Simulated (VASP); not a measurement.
# Ti (Fm-3m) in VASP: notebook, part 2 of 2

VASP 6.6.1.

**3. Single point, LDA**

This run uses another cell than the first one, of 16.04 Å³/atom.

Contents of INCAR:

```
  ALGO = Normal
  EDIFF = 1E-6
  ENCUT = 500
  GGA_COMPAT = False
  ISIF = 2
  ISMEAR = -1
  LASPH = True
  LCHARG = False
  LREAL = False
  LWAVE = False
  NBANDS = 12
  NELM = 120
  PREC = Accurate
  SIGMA = 0.05
```

Contents of KPOINTS:

```
k-points
0
Gamma
  15 15 15
```

Contents of POSCAR:

```
Ti
1.0
    0.0000000000      2.0014724832      2.0014724832
    2.0014724832      0.0000000000      2.0014724832
    2.0014724832      2.0014724832      0.0000000000
Ti
1
Direct
    0.0000000000      0.0000000000      0.0000000000
```

Potentials or basis: VASP PAW LDA potentials, release 64 (Ti_sv).

Launch:

```sh
$ cat potpaw_LDA.64/Ti_sv/POTCAR > POTCAR
$ mpirun -np 1 vasp_std > vasp.out
```

It took 29 s on 1 thread of Intel Xeon 8259CL, shared host; peak memory 0.14 GiB.

The run converged. Its results:

```
Free energy            : -8.5053 eV
Pressure               : -0.3 GPa
Band gap on the k mesh : zero (bands 6 and 7 overlap by 1.22 eV)
```

Levels at points of the mesh, in eV from the Fermi level:
```
           k point  band 2  band 3  band 4  band 5  band 6  band 7  band 8  band 9  band 10  band 11
(0.00, 0.00, 0.00)  -32.03  -32.03  -32.03   -6.20    0.88    0.88    0.88    2.67     2.67    15.78
```

**4. Single point, r2SCAN+D4**

This run uses another cell than the first one, of 17.26 Å³/atom.

Contents of POSCAR:

```
Ti
1.0
    0.0000000000      2.0512741463      2.0512741463
    2.0512741463      0.0000000000      2.0512741463
    2.0512741463      2.0512741463      0.0000000000
Ti
1
Direct
    0.0000000000      0.0000000000      0.0000000000
```

Contents of INCAR.step1:

```
SYSTEM = Ti
  ALGO = Normal
  EDIFF = 1E-5
  ENCUT = 550
  GGA = PE
  GGA_COMPAT = .False.
  ISMEAR = -1
  LASPH = .True.
  LCHARG = .False.
  LREAL = .False.
  LWAVE = .True.
  NBANDS = 12
  NELM = 120
  PREC = Accurate
  SIGMA = 0.05
```

Contents of INCAR.step2:

```
SYSTEM = Ti
  ALGO = Normal
  EDIFF = 1E-6
  ENCUT = 550
  GGA_COMPAT = .False.
  ISIF = 2
  ISMEAR = -1
  ISTART = 1
  IVDW = 13
  LASPH = .True.
  LCHARG = .True.
  LELF = .True.
  LMIXTAU = .True.
  LREAL = .False.
  LVHAR = .True.
  LWAVE = .False.
  METAGGA = R2SCAN
  NBANDS = 12
  NELM = 120
  PREC = Accurate
  SIGMA = 0.05
  VDW_A1 = 0.51559235
  VDW_A2 = 5.77342911
  VDW_S6 = 1.0
  VDW_S8 = 0.6018749
```

Contents of KPOINTS:

```
k-points
0
Gamma
  15 15 15
  0 0 0
```

Potentials or basis: VASP PAW PBE potentials, release 64 (Ti_sv).

Launch:

```sh
$ cat potpaw_PBE.64/Ti_sv/POTCAR > POTCAR
$ cp INCAR.step1 INCAR
$ mpirun -np 1 vasp_std > vasp.out
$ cp INCAR.step2 INCAR
$ mpirun -np 1 vasp_std > vasp.out
```

OUTCAR:

```text
SYSTEM = Ti
   EDIFF = 1E-6
   ENCUT = 550
   ISIF = 2
   ISMEAR = -1
   ISTART = 1
   IVDW = 13
   LASPH = .True.
   LREAL = .False.
   METAGGA = R2SCAN
   NELM = 120
   PREC = Accurate

 ion  position               nearest neighbor table
   1  0.000  0.000  0.000-

  LATTYP: Found a face centered cubic cell.
 ALAT       =     4.1025482926

  Lattice vectors:

 A1 = (   0.0000000000,   2.0512741463,   2.0512741463)
 A2 = (   2.0512741463,   0.0000000000,   2.0512741463)
 A3 = (   2.0512741463,   2.0512741463,   0.0000000000)

Analysis of symmetry for initial positions (statically):
=====================================================================
 Subroutine PRICEL returns:
 Original cell was already a primitive cell.

 Routine SETGRP: Setting up the symmetry group for a
 face centered cubic supercell.

 Subroutine GETGRP returns: Found 48 space group operations
 (whereof 48 operations were pure point group operations)
 out of a pool of 48 trial point group operations.

The static configuration has the point symmetry O_h .

Analysis of symmetry for dynamics (positions and initial velocities):
[... 168 lines left out ...]
      4     -25.5343      2.00000
      5       1.8126      2.00000
      6       9.3024      0.00000
      7       9.3024      0.00000
      8       9.3024      0.00000
      9      11.1198      0.00000
     10      11.1198      0.00000
     11      24.1119      0.00000
     12      29.0325      0.00000
[... 331 lines left out ...]
 k-point    24 :       0.2000    0.1333    0.0000
  band No.  band energies     occupation
      1     -50.6919      2.00000
      2     -25.7373      2.00000
      3     -25.5964      2.00000
      4     -25.5908      2.00000
      5       3.0850      2.00000
      6       8.4472      0.09651
      7       9.7684      0.00000
      8       9.8270      0.00000
      9      10.4118      0.00000
     10      11.3724      0.00000
     11      24.6092      0.00000
     12      25.4317      0.00000

 [... further k-points ...]

------------------------ aborting loop because EDIFF is reached ----------------------------------------

  DFT-D4 for vdW energy calculation

  Edisp (eV):   -0.06766

  FORCE on cell =-STRESS in cart. coord.  units (eV):
  Direction    XX          YY          ZZ          XY          YZ          ZX
  --------------------------------------------------------------------------------------
  -------------------------------------------------------------------------------------
  Total       0.04992     0.04992     0.04992    -0.00000    -0.00000    -0.00000
  in kB       4.63354     4.63354     4.63354    -0.00000    -0.00000    -0.00000
  external pressure =        4.63 kB  Pullay stress =        0.00 kB

 VOLUME and BASIS-vectors are now :
 -----------------------------------------------------------------------------
  energy-cutoff  :      550.00
  volume of cell :       17.26
      direct lattice vectors                 reciprocal lattice vectors
     0.000000000  2.051274146  2.051274146    -0.243750939  0.243750939  0.243750939
     2.051274146  0.000000000  2.051274146     0.243750939 -0.243750939  0.243750939
     2.051274146  2.051274146  0.000000000     0.243750939  0.243750939 -0.243750939

 POSITION                                       TOTAL-FORCE (eV/Angst)
 -----------------------------------------------------------------------------------
      0.00000      0.00000      0.00000        -0.000000     -0.000000     -0.000000
 -----------------------------------------------------------------------------------
    total drift:                                0.000000      0.000000     -0.000000

  FREE ENERGIE OF THE ION-ELECTRON SYSTEM (eV)
  ---------------------------------------------------
  free  energy   TOTEN  =       -12.9536800548 eV

  energy  without entropy=      -12.9417780629  energy(sigma->0) =      -12.94772906
```

OUTCAR.step1:

```text
SYSTEM = Ti
   EDIFF = 1E-5
   ENCUT = 550
   GGA = PE
   ISMEAR = -1
   LASPH = .True.
   LREAL = .False.
[... 575 lines left out ...]
 -----------------------------------------------------------------------------------
      0.00000      0.00000      0.00000        -0.000000     -0.000000      0.000000
 -----------------------------------------------------------------------------------
    total drift:                                0.000000      0.000000     -0.000000

  FREE ENERGIE OF THE ION-ELECTRON SYSTEM (eV)
  ---------------------------------------------------
  free  energy   TOTEN  =        -7.7850006570 eV

  energy  without entropy=       -7.7711272683  energy(sigma->0) =       -7.77806396
```

Wall time 2.5 min (1 thread of Intel Xeon 8259CL, shared host); peak memory 0.16 GiB.

What came out:

```
Free energy                : -12.9537 eV
Pressure                   : 0.5 GPa
Band gap on the k mesh     : zero (bands 6 and 7 overlap by 1.30 eV)
Dispersion energy per atom : -0.068 eV
```

Levels at points of the mesh, in eV from the Fermi level:
```tsv
k point	band 3	band 4	band 5	band 6	band 7	band 8	band 9	band 10
(0.00, 0.00, 0.00)	-33.83	-33.83	-6.49	1.00	1.00	1.00	2.82	2.82
```

Caveat: the PAW data sets were made with another functional, which shifts forces and pressure a little.

**5. The runs side by side**

| level | potentials or basis | cell | cutoff (eV) | gap on the mesh (eV) | pressure (GPa) |
| --- | --- | --- | --- | --- | --- |
| BLYP+D3(BJ) | VASP PAW PBE potentials, release 64 (Ti_sv) | a = 2.801 Å, angles 60.0°, 1 atom | 500 | none | -0.3 |
| LDA | VASP PAW LDA potentials, release 64 (Ti_sv) | a = 2.831 Å, angles 60.0°, 1 atom | 500 | none | -0.3 |
| r2SCAN+D4 | VASP PAW PBE potentials, release 64 (Ti_sv) | a = 2.901 Å, angles 60.0°, 1 atom | 550 | none | 0.5 |

Alike in all rows: task single point; no spin polarisation; k mesh 15 × 15 × 15; smearing fermi-dirac 0.05 eV.

Caveats: the PAW data sets were made with another functional, which shifts forces and pressure a little (at least some runs); the dispersion term is far too large for a dense solid, which distorts pressure and volume (at least some runs).

Total energies depend on the potentials used, so only differences within one code and one set of settings carry meaning.
